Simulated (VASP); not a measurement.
# RaBr2 (Pnma) in VASP: further runs

The runs below take RaBr2 through single point, with PBE.

Everything below comes from runs of VASP 6.6.1. Logs are shortened: lines on timing, memory, paths and dates and some standing lists are left out, and cuts for length are marked.

**1. The cell of the first run**

Symmetry: Pnma, No. 62, orthorhombic system. Conventional cell: a = 8.507 Å, b = 5.152 Å, c = 10.254 Å, α = 90.00°, β = 90.00°, γ = 90.00°. Ra (site symmetry m) has 9 Br at 3.34 to 3.93 Å within 4.4 Å. Br (site symmetry m) has 4 Ra at 3.34 to 3.40 Å and 8 Br at 3.84 to 4.27 Å within 4.4 Å. Within 4.6 Å of Br (site symmetry m) lie 5 Ra at 3.45 to 3.93 Å and 10 Br at 3.95 to 4.57 Å.

**2. Single point, PBE (37.45 Å³/atom)**

The input, INCAR:

```
SYSTEM = RaBr2
PREC = Accurate ; ENCUT = 500
EDIFF = 1E-6 ; ISMEAR = 0
SIGMA = 0.05 ; LREAL = .FALSE.
LASPH = .TRUE. ; NELM = 120
ALGO = Normal ; ISIF = 2
LWAVE = .FALSE. ; LCHARG = .FALSE.
GGA = PE ; NBANDS = 60
GGA_COMPAT = .FALSE.
```

The input, KPOINTS:

```
Automatic mesh
0
G
  4 4 2
  0 0 0
```

The input, POSCAR:

```
RaBr2
1.0
    8.5072427313      0.0000000000      0.0000000000
    0.0000000000      5.1519155464      0.0000000000
    0.0000000000      0.0000000000     10.2543849050
Ra Br
4 8
Direct
    0.7459791866      0.2500000000      0.6137897480
    0.2459791866      0.2500000000      0.8862102520
    0.2540208134      0.7500000000      0.3862102520
    0.7540208134      0.7500000000      0.1137897480
    0.6424818958      0.2500000000      0.9275503649
    0.1424818958      0.2500000000      0.5724496351
    0.3575181042      0.7500000000      0.0724496351
    0.8575181042      0.7500000000      0.4275503649
    0.5250451264      0.2500000000      0.3320758162
    0.0250451264      0.2500000000      0.1679241838
    0.4749548736      0.7500000000      0.6679241838
    0.9749548736      0.7500000000      0.8320758162
```

Potentials or basis: VASP PAW PBE potentials, release 64 (Ra_sv, Br).

The run is started by

```
cat potpaw_PBE.64/Ra_sv/POTCAR potpaw_PBE.64/Br/POTCAR > POTCAR
mpirun -np 1 vasp_std > vasp.out
```

OUTCAR:

```text
SYSTEM = RaBr2
   PREC = Accurate
   ENCUT = 500
   EDIFF = 1E-6
   ISMEAR = 0
   LREAL = .FALSE.
   LASPH = .TRUE.
   NELM = 120
   ISIF = 2
   GGA = PE

 ion  position               nearest neighbor table
   1  0.746  0.250  0.614-
   2  0.246  0.250  0.886-
   3  0.254  0.750  0.386-
   4  0.754  0.750  0.114-
   5  0.642  0.250  0.928-
   6  0.142  0.250  0.572-
   7  0.358  0.750  0.072-
   8  0.858  0.750  0.428-
   9  0.525  0.250  0.332-
  10  0.025  0.250  0.168-
  11  0.475  0.750  0.668-
  12  0.975  0.750  0.832-

  LATTYP: Found a simple orthorhombic cell.
 ALAT       =     5.1519155464
 B/A-ratio  =     1.6512775985
 C/A-ratio  =     1.9904023683

  Lattice vectors:

 A1 = (   0.0000000000,  -5.1519155464,   0.0000000000)
 A2 = (   8.5072427313,   0.0000000000,   0.0000000000)
 A3 = (   0.0000000000,   0.0000000000,  10.2543849050)

Analysis of symmetry for initial positions (statically):
=====================================================================
 Subroutine PRICEL returns:
 Original cell was already a primitive cell.

 Routine SETGRP: Setting up the symmetry group for a
 simple orthorhombic supercell.

 Subroutine GETGRP returns: Found  8 space group operations
 (whereof  2 operations were pure point group operations)
 out of a pool of  8 trial point group operations.

The static configuration has the point symmetry S_2 .
 The point group associated with its full space group is D_2h.

Analysis of symmetry for dynamics (positions and initial velocities):
=====================================================================
 Subroutine PRICEL returns:
 Original cell was already a primitive cell.

 Routine SETGRP: Setting up the symmetry group for a
 simple orthorhombic supercell.

 Subroutine GETGRP returns: Found  8 space group operations
 (whereof  2 operations were pure point group operations)
 out of a pool of  8 trial point group operations.

The dynamic configuration has the point symmetry S_2 .
 The point group associated with its full space group is D_2h.

 Subroutine INISYM returns: Found  8 space group operations
 (whereof  2 operations are pure point group operations),
 and found     1 'primitive' translations

[... 114 lines left out ...]
   ISYM   =      2    0-nonsym 1-usesym 2-fastsym
   POTIM  = 0.5000    time-step for ionic-motion
   TEBEG  =    0.0;   TEEND  =   0.0 temperature during run
   PSTRESS=    0.0 pullay stress
   NELECT =      96.0000    total number of electrons
   NUPDOWN=      -1.0000    fix difference up-down
   EMIN   =  10.00;   EMAX   =-10.00  energy-range for DOS
   EFERMI =   0.00;   METHOD = LEGACY
   ISMEAR =     0;   SIGMA  =   0.05  broadening in eV -4-tet -1-fermi 0-gaus
   EFERMI_NEDOS =   21; number of points for ismear=-14 and -15
   IALGO  =     38    algorithm
   IMIX   =      4    mixing-type and parameters
     AMIX     =   0.40;   BMIX     =  1.00
     AMIX_MAG =   1.60;   BMIX_MAG =  1.00
  volume/ion in A,a.u.               =      37.45       252.74
  Fermi-wavevector in a.u.,A,eV,Ry     =   0.978610  1.849304 13.029986  0.957677
  Thomas-Fermi vector in A             =   2.109399
   LORBIT       =      0    0 simple, 1 ext, 2 COOP (PROOUT), +10 PAW based schemes
   GGA     = PE    functional components
   LHFCALC =     F    Hartree Fock is set to
   AEXX    =    0.0000 exact exchange contribution
   IVDW    =     0    specifies the selected vdW correction
   LEPSILON=     F    determine dielectric tensor
   LRPA    =     F    only Hartree local field effects (RPA)
 non-spin polarized calculation
 Gauss-broadening in eV      SIGMA  =   0.05
  energy-cutoff  :      500.00
  volume of cell :      449.44
 maximum number of plane-waves:     11462
 NGX is ok and might be reduce to    64
   NGX = 31   NGY = 19   NGZ = 37

 number of electron      96.0000000 magnetization

 Free energy of the ion-electron system (eV)
  ---------------------------------------------------
  ext. energy  EPLUGINS =         0.00000000
  ---------------------------------------------------
  free energy    TOTEN  =       -44.77822030 eV

  energy without entropy =      -44.77822030  energy(sigma->0) =      -44.77822030

 E-fermi :   0.8057     XC(G=0):  -8.2741

 val. band max:        0.4962411112   @ k =   0.0000   0.0000   0.0000
 cond. band min:       4.6207163703   @ k =   0.0000   0.0000   0.0000
 fundamental gap:      4.1244752590
 Fermi energy:         0.8057322631

 k-point     1 :       0.0000    0.0000    0.0000
  band No.  band energies     occupation
      1     -27.1574      2.00000
      2     -27.1535      2.00000
      3     -27.1533      2.00000
      4     -27.1523      2.00000
      5     -12.5742      2.00000
      6     -12.4842      2.00000
[... 1123 lines left out ...]
     59       7.2472      0.00000
     60       7.2489      0.00000

------------------------ aborting loop because EDIFF is reached ----------------------------------------

  FORCE on cell =-STRESS in cart. coord.  units (eV):
  Direction    XX          YY          ZZ          XY          YZ          ZX
  --------------------------------------------------------------------------------------
  -------------------------------------------------------------------------------------
  Total        0.7538396      0.6692906      0.7386628     -0.0000000      0.0000000      0.0000000
  in kB        2.6873385      2.3859324      2.6332351     -0.0000000      0.0000000      0.0000000
  external PRESSURE =       2.5688353 kB  Pullay stress =       0.0000000 kB

 VOLUME and BASIS-vectors are now :
 -----------------------------------------------------------------------------
  energy-cutoff  :      500.00
  volume of cell :      449.44
      direct lattice vectors                 reciprocal lattice vectors
     8.507242731  0.000000000  0.000000000     0.117546899  0.000000000  0.000000000
     0.000000000  5.151915546  0.000000000     0.000000000  0.194102561  0.000000000
     0.000000000  0.000000000 10.254384905     0.000000000  0.000000000  0.097519257

 POSITION                                       TOTAL-FORCE (eV/Angst)
 -----------------------------------------------------------------------------------
      6.34623      1.28798      6.29404         0.001596      0.000000     -0.001781
      2.09260      1.28798      9.08754         0.001596     -0.000000      0.001781
      2.16102      3.86394      3.96035        -0.001596     -0.000000      0.001781
      6.41464      3.86394      1.16684        -0.001596      0.000000     -0.001781
      5.46575      1.28798      9.51146        -0.002968      0.000000      0.002703
      1.21213      1.28798      5.87012        -0.002968      0.000000     -0.002703
      3.04149      3.86394      0.74293         0.002968      0.000000     -0.002703
      7.29511      3.86394      4.38427         0.002968      0.000000      0.002703
      4.46669      1.28798      3.40523        -0.000799      0.000000      0.000302
      0.21306      1.28798      1.72196        -0.000799      0.000000     -0.000302
      4.04056      3.86394      6.84915         0.000799      0.000000     -0.000302
      8.29418      3.86394      8.53243         0.000799      0.000000      0.000302
 -----------------------------------------------------------------------------------
    total drift:                                0.000000     -0.000000     -0.000000

  FREE ENERGIE OF THE ION-ELECTRON SYSTEM (eV)
  ---------------------------------------------------
  free  energy   TOTEN  =       -44.7782203004 eV

  energy  without entropy=      -44.7782203004  energy(sigma->0) =      -44.77822030
```

It took 9.1 min on 1 thread of AMD EPYC 7R43 (Zen 3), shared host; peak memory 0.63 GiB.

Results:

```
Free energy            : -44.7782 eV
Pressure               : 0.3 GPa
Largest force          : 0.004 eV/Å
Band gap on the k mesh : 4.12 eV
```

Forces in eV/Å, atoms in the order of the input:
```
Ra   0.002  0.000 -0.002
Ra   0.002  0.000  0.002
Ra  -0.002  0.000  0.002
Ra  -0.002  0.000 -0.002
Br  -0.003  0.000  0.003
Br  -0.003  0.000 -0.003
Br   0.003  0.000 -0.003
Br   0.003  0.000  0.003
Br  -0.001  0.000  0.000
Br  -0.001  0.000  0.000
Br   0.001  0.000  0.000
Br   0.001  0.000  0.000
```

Caveat: spin-orbit coupling is left out, which moves the levels of the heavy elements. A k mesh can miss the band edges.

**3. Single point, PBE**

This run uses another cell than the first one, of 38.92 Å³/atom.

The input, INCAR:

```
SYSTEM = RaBr2
ALGO = Normal ; EDIFF = 1E-6
ENCUT = 520 ; GGA = PE
ISIF = 2 ; ISMEAR = 0
LASPH = .True. ; LCHARG = .True.
LELF = .True. ; LREAL = .False.
LVHAR = .True. ; LWAVE = .False.
NBANDS = 60 ; NELM = 100
PREC = Accurate ; SIGMA = 0.05
```

The input, KPOINTS:

```
k-points
0
Gamma
  4 4 2
  0 0 0
```

The input, POSCAR:

```
RaBr2
1.0
    8.6160263036      0.0000000000      0.0000000000
    0.0000000000      5.2296660815      0.0000000000
    0.0000000000      0.0000000000     10.3647058827
Ra Br
4 8
Direct
    0.7444697193      0.2500000000      0.6080414015
    0.2444697193      0.2500000000      0.8919585985
    0.2555302807      0.7500000000      0.3919585985
    0.7555302807      0.7500000000      0.1080414015
    0.6407946373      0.2500000000      0.9235804443
    0.1407946373      0.2500000000      0.5764195557
    0.3592053627      0.7500000000      0.0764195557
    0.8592053627      0.7500000000      0.4235804443
    0.5179421235      0.2500000000      0.3365471756
    0.0179421235      0.2500000000      0.1634528244
    0.4820578765      0.7500000000      0.6634528244
    0.9820578765      0.7500000000      0.8365471756
```

Potentials or basis: VASP PAW PBE potentials, release 64 (Ra_sv, Br).

The run is started by

```
cat potpaw_PBE.64/Ra_sv/POTCAR potpaw_PBE.64/Br/POTCAR > POTCAR
mpirun -np 1 vasp_std > vasp.out
```

OUTCAR:

```text
SYSTEM = RaBr2
   EDIFF = 1E-6
   ENCUT = 520
   GGA = PE
   ISIF = 2
   ISMEAR = 0
   LASPH = .True.
   LREAL = .False.
   NELM = 100
   PREC = Accurate

 ion  position               nearest neighbor table
   1  0.744  0.250  0.608-
   2  0.244  0.250  0.892-
   3  0.256  0.750  0.392-
   4  0.756  0.750  0.108-
   5  0.641  0.250  0.924-
   6  0.141  0.250  0.576-
   7  0.359  0.750  0.076-
   8  0.859  0.750  0.424-
   9  0.518  0.250  0.337-
  10  0.018  0.250  0.163-
  11  0.482  0.750  0.663-
  12  0.982  0.750  0.837-

  LATTYP: Found a simple orthorhombic cell.
 ALAT       =     5.2296660815
 B/A-ratio  =     1.6475289568
 C/A-ratio  =     1.9819058657

  Lattice vectors:

[... 197 lines left out ...]
 fundamental gap:      4.0431296125
 Fermi energy:         0.5328998055

 k-point     1 :       0.0000    0.0000    0.0000
  band No.  band energies     occupation
      1     -27.4827      2.00000
      2     -27.4798      2.00000
      3     -27.4794      2.00000
      4     -27.4787      2.00000
      5     -12.7246      2.00000
      6     -12.6458      2.00000
[... 1123 lines left out ...]
     59       6.9122      0.00000
     60       6.9124      0.00000

------------------------ aborting loop because EDIFF is reached ----------------------------------------

  FORCE on cell =-STRESS in cart. coord.  units (eV):
  Direction    XX          YY          ZZ          XY          YZ          ZX
  --------------------------------------------------------------------------------------
  -------------------------------------------------------------------------------------
  Total       -1.2647600     -1.2250771     -1.2836355      0.0000000      0.0000000      0.0000000
  in kB       -4.3389111     -4.2027740     -4.4036659      0.0000000      0.0000000      0.0000000
  external PRESSURE =      -4.3151170 kB  Pullay stress =       0.0000000 kB

 VOLUME and BASIS-vectors are now :
 -----------------------------------------------------------------------------
  energy-cutoff  :      520.00
  volume of cell :      467.02
      direct lattice vectors                 reciprocal lattice vectors
     8.616026304  0.000000000  0.000000000     0.116062784  0.000000000  0.000000000
     0.000000000  5.229666081  0.000000000     0.000000000  0.191216797  0.000000000
     0.000000000  0.000000000 10.364705883     0.000000000  0.000000000  0.096481271

 POSITION                                       TOTAL-FORCE (eV/Angst)
 -----------------------------------------------------------------------------------
      6.41437      1.30742      6.30217         0.002111      0.000000      0.003958
      2.10636      1.30742      9.24489         0.002111      0.000000     -0.003958
      2.20166      3.92225      4.06254        -0.002111     -0.000000     -0.003958
      6.50967      3.92225      1.11982        -0.002111      0.000000      0.003958
      5.52110      1.30742      9.57264         0.003169      0.000000     -0.002640
      1.21309      1.30742      5.97442         0.003169      0.000000      0.002640
      3.09492      3.92225      0.79207        -0.003169      0.000000      0.002640
      7.40294      3.92225      4.39029        -0.003169      0.000000     -0.002640
      4.46260      1.30742      3.48821         0.003012      0.000000     -0.000153
      0.15459      1.30742      1.69414         0.003012      0.000000      0.000153
      4.15342      3.92225      6.87649        -0.003012      0.000000      0.000153
      8.46144      3.92225      8.67057        -0.003012     -0.000000     -0.000153
 -----------------------------------------------------------------------------------
    total drift:                                0.000000      0.000000      0.000000

  FREE ENERGIE OF THE ION-ELECTRON SYSTEM (eV)
  ---------------------------------------------------
  free  energy   TOTEN  =       -44.7662388855 eV

  energy  without entropy=      -44.7662388855  energy(sigma->0) =      -44.76623889
```

stdout:

```text
POSCAR found type information on POSCAR RaBr
 POSCAR found :  2 types and      12 ions
 scaLAPACK will be used
 LDA part: xc-table for (Slater+PW92), standard interpolation
 POSCAR, INCAR and KPOINTS ok, starting setup
 FFT: planning ... GRIDC
 FFT: planning ... GRID_SOFT
 FFT: planning ... GRID
 WAVECAR not read
 entering main loop
```

Run time: 20 min. Hardware: 1 thread of Intel Xeon Platinum 8259CL at 2.50GHz (Skylake/Cascade Lake), shared host; peak memory 0.7 GiB.

What came out:

* Free energy: -44.7662 eV
* Pressure: -0.4 GPa
* Largest force: 0.004 eV/Å
* Band gap on the k mesh: 4.04 eV

Forces in eV/Å, atoms in the order of the input:
```
Ra   0.002  0.000  0.004
Ra   0.002  0.000 -0.004
Ra  -0.002  0.000 -0.004
Ra  -0.002  0.000  0.004
Br   0.003  0.000 -0.003
Br   0.003  0.000  0.003
Br  -0.003  0.000  0.003
Br  -0.003  0.000 -0.003
Br   0.003  0.000  0.000
Br   0.003  0.000  0.000
Br  -0.003  0.000  0.000
Br  -0.003  0.000  0.000
```

Caveat: spin-orbit coupling is left out, which moves the levels of the heavy elements.
